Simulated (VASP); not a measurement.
# BaTe (Fm-3m) in VASP: a series of runs

The runs below take BaTe through single point, elastic constants, with PBEsol.

Program: VASP 6.6.1. These are calculated values, not measurements. Logs are shortened: lines on timing, memory, paths and dates and some standing lists are left out, and cuts for length are marked.

## Step 1: The cell of the first run

The structure is cubic, space group Fm-3m (No. 225). Conventional cell: a = 6.942 Å, b = 6.942 Å, c = 6.942 Å, α = 90.00°, β = 90.00°, γ = 90.00°. Ba (site symmetry m-3m) has 6 Te at 3.47 Å within 4.6 Å. Te (site symmetry m-3m) has 6 Ba at 3.47 Å within 4.6 Å.

## Step 2: Single point, PBEsol

The input, POSCAR:

```
BaTe
1.0
    0.0000000000      3.4708873448      3.4708873448
    3.4708873448      0.0000000000      3.4708873448
    3.4708873448      3.4708873448      0.0000000000
Ba Te
1 1
Direct
    0.5000000000      0.5000000000      0.5000000000
    0.0000000000      0.0000000000      0.0000000000
```

The input, INCAR.step1:

```
SYSTEM = BaTe
PREC = Accurate ; ENCUT = 520
EDIFF = 1E-6 ; ISMEAR = 0
SIGMA = 0.05 ; LREAL = .FALSE.
LASPH = .TRUE. ; NELM = 80
ALGO = Normal ; ISIF = 2
LWAVE = .FALSE. ; LCHARG = .TRUE.
GGA = PS ; NBANDS = 15
```

The input, KPOINTS.step1:

```
regular mesh
0
G
  8 8 8
  0 0 0
```

The input, INCAR.step2:

```
SYSTEM = BaTe
PREC = Accurate ; ENCUT = 520
EDIFF = 1E-6 ; ISMEAR = -5
SIGMA = 0.05 ; LREAL = .FALSE.
LASPH = .TRUE. ; NELM = 80
ALGO = Normal ; ISIF = 2
LWAVE = .FALSE. ; LCHARG = .FALSE.
GGA = PS ; LORBIT = 11
NBANDS = 15 ; NEDOS = 2001
ICHARG = 11
```

The input, KPOINTS.step2:

```
regular mesh
0
G
  12 12 12
  0 0 0
```

Potentials or basis: VASP PAW PBE potentials, release 64 (Ba_sv, Te).

The run is started by

```bash
$ cat potpaw_PBE.64/Ba_sv/POTCAR potpaw_PBE.64/Te/POTCAR > POTCAR
$ cp INCAR.step1 INCAR
$ cp KPOINTS.step1 KPOINTS
$ mpirun -np 1 vasp_std > vasp.out
$ cp INCAR.step2 INCAR
$ cp KPOINTS.step2 KPOINTS
$ mpirun -np 1 vasp_std > vasp.out
```

OUTCAR:

```text
SYSTEM = BaTe
   PREC = Accurate
   ENCUT = 520
   EDIFF = 1E-6
   ISMEAR = -5
   LREAL = .FALSE.
   LASPH = .TRUE.
   NELM = 80
   ISIF = 2
   GGA = PS
   LORBIT = 11
   ICHARG = 11

 ion  position               nearest neighbor table
   1  0.500  0.500  0.500-   2 3.47   2 3.47   2 3.47   2 3.47   2 3.47   2 3.47
   2  0.000  0.000  0.000-   1 3.47   1 3.47   1 3.47   1 3.47   1 3.47   1 3.47

  LATTYP: Found a face centered cubic cell.
 ALAT       =     6.9417746896

  Lattice vectors:

 A1 = (   0.0000000000,   3.4708873448,   3.4708873448)
 A2 = (   3.4708873448,   0.0000000000,   3.4708873448)
 A3 = (   3.4708873448,   3.4708873448,   0.0000000000)

Analysis of symmetry for initial positions (statically):
=====================================================================
 Subroutine PRICEL returns:
 Original cell was already a primitive cell.

 Routine SETGRP: Setting up the symmetry group for a
 face centered cubic supercell.

 Subroutine GETGRP returns: Found 48 space group operations
 (whereof 48 operations were pure point group operations)
 out of a pool of 48 trial point group operations.

The static configuration has the point symmetry O_h .

Analysis of symmetry for dynamics (positions and initial velocities):
=====================================================================
 Subroutine PRICEL returns:
 Original cell was already a primitive cell.

 Routine SETGRP: Setting up the symmetry group for a
 face centered cubic supercell.

 Subroutine GETGRP returns: Found 48 space group operations
 (whereof 48 operations were pure point group operations)
 out of a pool of 48 trial point group operations.

The dynamic configuration has the point symmetry O_h .

 Subroutine INISYM returns: Found 48 space group operations
 (whereof 48 operations are pure point group operations),
 and found     1 'primitive' translations

----------------------------------------------------------------------------------------

                                     Primitive cell

  volume of cell :      83.6280

  direct lattice vectors                    reciprocal lattice vectors
     0.000000000  3.470887345  3.470887345    -0.144055381  0.144055381  0.144055381
     3.470887345  0.000000000  3.470887345     0.144055381 -0.144055381  0.144055381
     3.470887345  3.470887345  0.000000000     0.144055381  0.144055381 -0.144055381

  length of vectors
     4.908575956  4.908575956  4.908575956     0.249511240  0.249511240  0.249511240

  position of ions in fractional coordinates (direct lattice)
     0.500000000  0.500000000  0.500000000
     0.000000000  0.000000000  0.000000000

  ion indices of the primitive-cell ions
   primitive index   ion index
                 1           1
                 2           2

----------------------------------------------------------------------------------------

 KPOINTS: regular mesh

Automatic generation of k-mesh.
 Grid dimensions read from file:
 generate k-points for:   12   12   12

 Generating k-lattice:

  Cartesian coordinates                     Fractional coordinates (reciprocal lattice)
    -0.012004615  0.012004615  0.012004615     0.083333333  0.000000000  0.000000000
     0.012004615 -0.012004615  0.012004615     0.000000000  0.083333333  0.000000000
     0.012004615  0.012004615 -0.012004615     0.000000000  0.000000000  0.083333333

  Length of vectors
     0.020792603  0.020792603  0.020792603

  Shift w.r.t. Gamma in fractional coordinates (k-lattice)
     0.000000000  0.000000000  0.000000000

 TETIRR: Found    247 inequivalent tetrahedra from    10368

 Subroutine IBZKPT returns following result:
 ===========================================

 Found     72 irreducible k-points:

 Following reciprocal coordinates:
            Coordinates               Weight
  0.000000  0.000000  0.000000      1.000000
  0.083333  0.000000  0.000000      8.000000
  0.166667  0.000000  0.000000      8.000000
  0.250000  0.000000  0.000000      8.000000
  0.333333  0.000000  0.000000      8.000000
  0.416667  0.000000  0.000000      8.000000
[... 16 lines left out ...]
  0.500000  0.166667  0.000000     24.000000
 -0.416667  0.166667  0.000000     24.000000
 [... further k-points ...]
   k-points           NKPTS =     72   k-points in BZ     NKDIM =     72   number of bands    NBANDS=     15
   number of dos      NEDOS =   2001   number of ions     NIONS =      2
   total plane-waves  NPLWV =  64000
   dimension x,y,z NGX =    40 NGY =   40 NGZ =   40
   dimension x,y,z NGXF=    80 NGYF=   80 NGZF=   80
   ions per type =               1   1
   NGX,Y,Z   is equivalent  to a cutoff of  13.55, 13.55, 13.55 a.u.
   NGXF,Y,Z  is equivalent  to a cutoff of  27.09, 27.09, 27.09 a.u.
 SYSTEM =  BaTe
   PREC   = accura    normal or accurate (medium, high low for compatibility)
   ISTART =      0    job   : 0-new  1-cont  2-samecut
   ICHARG =     11    charge: 1-file 2-atom 10-const
   ISPIN  =      1    spin polarized calculation?
   LNONCOLLINEAR =      F non collinear calculations
   LSORBIT =      F    spin-orbit coupling
   LASPH  =      T    aspherical Exc in radial PAW
   ENCUT  =  520.0 eV  38.22 Ry    6.18 a.u.   9.13  9.13  9.13*2*pi/ulx,y,z
   NELM   =     80;   NELMIN=  2; NELMDL=  0     # of ELM steps
   EDIFF  = 0.1E-05   stopping-criterion for ELM
   LREAL  =      F    real-space projection
   EDIFFG = 0.1E-04   stopping-criterion for IOM
   NSW    =      0    number of steps for IOM
   IBRION =     -1    ionic relax: 0-MD 1-quasi-New 2-CG
   NFREE  =      0    steps in history (QN), initial steepest desc. (CG)
   ISIF   =      2    stress and relaxation
   ISYM   =      2    0-nonsym 1-usesym 2-fastsym
   POTIM  = 0.5000    time-step for ionic-motion
   TEBEG  =    0.0;   TEEND  =   0.0 temperature during run
   PSTRESS=    0.0 pullay stress
   NELECT =      16.0000    total number of electrons
   NUPDOWN=      -1.0000    fix difference up-down
   EMIN   =  10.00;   EMAX   =-10.00  energy-range for DOS
   EFERMI =   0.00;   METHOD = LEGACY
   ISMEAR =    -5;   SIGMA  =   0.05  broadening in eV -4-tet -1-fermi 0-gaus
   EFERMI_NEDOS =   21; number of points for ismear=-14 and -15
   IALGO  =     38    algorithm
   IMIX   =      4    mixing-type and parameters
     AMIX     =   0.40;   BMIX     =  1.00
     AMIX_MAG =   1.60;   BMIX_MAG =  1.00
  volume/ion in A,a.u.               =      41.81       282.17
  Fermi-wavevector in a.u.,A,eV,Ry     =   0.943331  1.782638 12.107474  0.889874
  Thomas-Fermi vector in A             =   2.071028
   LORBIT       =     11    0 simple, 1 ext, 2 COOP (PROOUT), +10 PAW based schemes
   GGA     = PS    functional components
   LHFCALC =     F    Hartree Fock is set to
   AEXX    =    0.0000 exact exchange contribution
   IVDW    =     0    specifies the selected vdW correction
   LEPSILON=     F    determine dielectric tensor
   LRPA    =     F    only Hartree local field effects (RPA)
 non-spin polarized calculation
 Fermi weights with tetrahedron method with Bloechl corrections
  energy-cutoff  :      520.00
  volume of cell :       83.63
 maximum number of plane-waves:      2285
 NGX is ok and might be reduce to    40

 number of electron      16.0000000 magnetization

 Free energy of the ion-electron system (eV)
  ---------------------------------------------------
  ext. energy  EPLUGINS =         0.00000000
  ---------------------------------------------------
  free energy    TOTEN  =        -9.19090533 eV

  energy without entropy =       -9.19090533  energy(sigma->0) =       -9.19090533

 E-fermi :   2.3195     XC(G=0):  -8.5116

 val. band max:        2.3133026365   @ k =   0.0000   0.0000   0.0000
 cond. band min:       3.6861612545   @ k =   0.5000   0.5000   0.0000
 fundamental gap:      1.3728586180
 Fermi energy:         2.3195476974

 k-point     1 :       0.0000    0.0000    0.0000
  band No.  band energies     occupation
      1     -24.6044      2.00000
      2      -9.7491      2.00000
      3      -9.7491      2.00000
      4      -9.7491      2.00000
      5      -7.3231      2.00000
      6       2.3133      2.00000
      7       2.3133      2.00000
      8       2.3133      2.00000
      9       5.1609      0.00000
     10       5.1609      0.00000
     11       5.1609      0.00000
     12       5.1642      0.00000
     13       5.8336      0.00000
     14       5.8336      0.00000
     15       9.1501      0.00000

 k-point     2 :       0.0833    0.0000    0.0000
  band No.  band energies     occupation
      1     -24.6033      2.00000
      2      -9.7901      2.00000
      3      -9.7500      2.00000
      4      -9.7500      2.00000
      5      -7.2620      2.00000
      6       2.0363      2.00000
      7       2.1907      2.00000
      8       2.1907      2.00000
      9       5.1625      0.00000
     10       5.2549      0.00000
     11       5.2549      0.00000
     12       5.5125      0.00000
     13       6.0497      0.00000
     14       6.0497      0.00000
     15       9.3883      0.00000

 k-point     3 :       0.1667    0.0000    0.0000
  band No.  band energies     occupation
      1     -24.6005      2.00000
      2      -9.8939      2.00000
      3      -9.7523      2.00000
      4      -9.7523      2.00000
      5      -7.1015      2.00000
      6       1.4607      2.00000
      7       1.9076      2.00000
      8       1.9076      2.00000
      9       5.2019      0.00000
     10       5.5108      0.00000
     11       5.5108      0.00000
     12       6.2928      0.00000
     13       6.6308      0.00000
     14       6.6308      0.00000
     15      10.0238      0.00000

 k-point     4 :       0.2500    0.0000    0.0000
  band No.  band energies     occupation
      1     -24.5966      2.00000
      2     -10.0207      2.00000
      3      -9.7555      2.00000
      4      -9.7555      2.00000
      5      -6.8933      2.00000
      6       0.8692      2.00000
      7       1.5971      2.00000
      8       1.5971      2.00000
      9       5.3452      0.00000
     10       5.9040      0.00000
     11       5.9040      0.00000
     12       7.1538      0.00000
     13       7.4382      0.00000
     14       7.4382      0.00000
     15      10.5932      0.00000
[... 307 lines left out ...]
 k-point    22 :       0.4167    0.1667    0.0000
  band No.  band energies     occupation
      1     -24.5895      2.00000
      2     -10.1157      2.00000
      3      -9.7936      2.00000
      4      -9.7882      2.00000
      5      -6.7287      2.00000
      6       0.4235      2.00000
      7       1.2905      2.00000
      8       1.4829      2.00000
      9       5.0753      0.00000
     10       7.0373      0.00000
     11       7.1960      0.00000
     12       7.4429      0.00000
     13       7.7733      0.00000
     14       9.0671      0.00000
     15      10.2230      0.00000

 k-point    23 :       0.5000    0.1667    0.0000
  band No.  band energies     occupation
      1     -24.5875      2.00000
      2     -10.1622      2.00000
      3      -9.8072      2.00000
      4      -9.7829      2.00000
      5      -6.6435      2.00000
      6       0.2885      2.00000
      7       1.1731      2.00000
      8       1.2943      2.00000
      9       5.5652      0.00000
     10       7.0860      0.00000
     11       7.3837      0.00000
     12       7.5927      0.00000
     13       8.4424      0.00000
     14       9.2915      0.00000
     15       9.7360      0.00000

 k-point    24 :      -0.4167    0.1667    0.0000
  band No.  band energies     occupation
      1     -24.5873      2.00000
      2     -10.1714      2.00000
      3      -9.8192      2.00000
      4      -9.7735      2.00000
      5      -6.6146      2.00000
      6       0.2270      2.00000
      7       1.1873      2.00000
      8       1.2171      2.00000
      9       6.1005      0.00000
     10       6.6161      0.00000
     11       7.0282      0.00000
     12       7.8439      0.00000
     13       8.5922      0.00000
     14       9.3184      0.00000
     15      10.2165      0.00000

 [... further k-points ...]

------------------------ aborting loop because EDIFF is reached ----------------------------------------

  FORCE on cell =-STRESS in cart. coord.  units (eV):
  Direction    XX          YY          ZZ          XY          YZ          ZX
  --------------------------------------------------------------------------------------
  -------------------------------------------------------------------------------------
  Total        0.1972088      0.1972088      0.1972088      0.0000000     -0.0000000      0.0000000
  in kB        3.7782027      3.7782027      3.7782027      0.0000000     -0.0000000      0.0000000
  external PRESSURE =       3.7782027 kB  Pullay stress =       0.0000000 kB

 VOLUME and BASIS-vectors are now :
 -----------------------------------------------------------------------------
  energy-cutoff  :      520.00
  volume of cell :       83.63
      direct lattice vectors                 reciprocal lattice vectors
     0.000000000  3.470887345  3.470887345    -0.144055381  0.144055381  0.144055381
     3.470887345  0.000000000  3.470887345     0.144055381 -0.144055381  0.144055381
     3.470887345  3.470887345  0.000000000     0.144055381  0.144055381 -0.144055381

 POSITION                                       TOTAL-FORCE (eV/Angst)
 -----------------------------------------------------------------------------------
      3.47089      3.47089      3.47089         0.000000      0.000000     -0.000000
      0.00000      0.00000      0.00000         0.000000     -0.000000      0.000000
 -----------------------------------------------------------------------------------
    total drift:                                0.000000     -0.000000      0.000000

  FREE ENERGIE OF THE ION-ELECTRON SYSTEM (eV)
  ---------------------------------------------------
  free  energy   TOTEN  =        -9.1909053253 eV

  energy  without entropy=       -9.1909053253  energy(sigma->0) =       -9.19090533

 total charge

# of ion       s       p       d       tot
------------------------------------------
    1        2.007   5.596   0.284   7.887
    2        1.344   2.123   0.004   3.471
--------------------------------------------------
tot          3.351   7.719   0.288  11.358
```

It took 2.8 min on 1 thread of Oxide Virtual Turin-like, shared host; peak memory 0.25 GiB.

Results:

```
Valence electrons inside the program's atomic spheres : Ba 7.89; Te 3.47
```

Caveat: the PAW data sets were made with another functional, which shifts forces and pressure a little; spin-orbit coupling is left out, which moves the levels of the heavy elements.

## Step 3: Elastic constants, PBEsol

The input, INCAR:

```
SYSTEM = BaTe
PREC = Accurate
ENCUT = 600
EDIFF = 1E-8
ISMEAR = 0
SIGMA = 0.05
LREAL = .False.
LASPH = .True.
NELM = 80
ALGO = Normal
ISIF = 3
LWAVE = .False.
LCHARG = .False.
GGA = PS
NBANDS = 15
IBRION = 6
NFREE = 2
POTIM = 0.015
NSW = 1
```

The input, KPOINTS:

```
Automatic mesh
0
Gamma
  8 8 8
  0 0 0
```

POSCAR is that of step 2.

Potentials or basis: VASP PAW PBE potentials, release 64 (Ba_sv, Te).

The run is started by

```bash
$ cat potpaw_PBE.64/Ba_sv/POTCAR potpaw_PBE.64/Te/POTCAR > POTCAR
$ mpirun -np 1 vasp_std > vasp.out
```

Wall time 40 min (1 thread of Oxide Virtual Turin-like, shared host); peak memory 0.5 GiB.

It converged, with:

* Elastic constants C11, C12, C44: 82, 9, 11 GPa
* Voigt bulk modulus: 33 GPa
* Highest phonon frequency at Γ, LO-TO splitting left out: 98 cm⁻¹

Phonon frequencies in cm⁻¹ (negative: imaginary):
| q point | frequencies |
| --- | --- |
| (0.000, 0.000, 0.000) | 0 0 0 98 98 98 |

Elastic tensor in Voigt notation (GPa, in the Cartesian axes of the cell as first typed):
```
82  9  9  0  0  0
 9 82  9  0  0  0
 9  9 82  0  0  0
 0  0  0 11  0  0
 0  0  0  0 11  0
 0  0  0  0  0 11
```

Clamped-ion elastic tensor (GPa):
```
82  9  9  0  0  0
 9 82  9  0  0  0
 9  9 82  0  0  0
 0  0  0 11  0  0
 0  0  0  0 11  0
 0  0  0  0  0 11
```

Caveat: the PAW data sets were made with another functional, which shifts forces and pressure a little; spin-orbit coupling is left out, which moves the levels of the heavy elements.
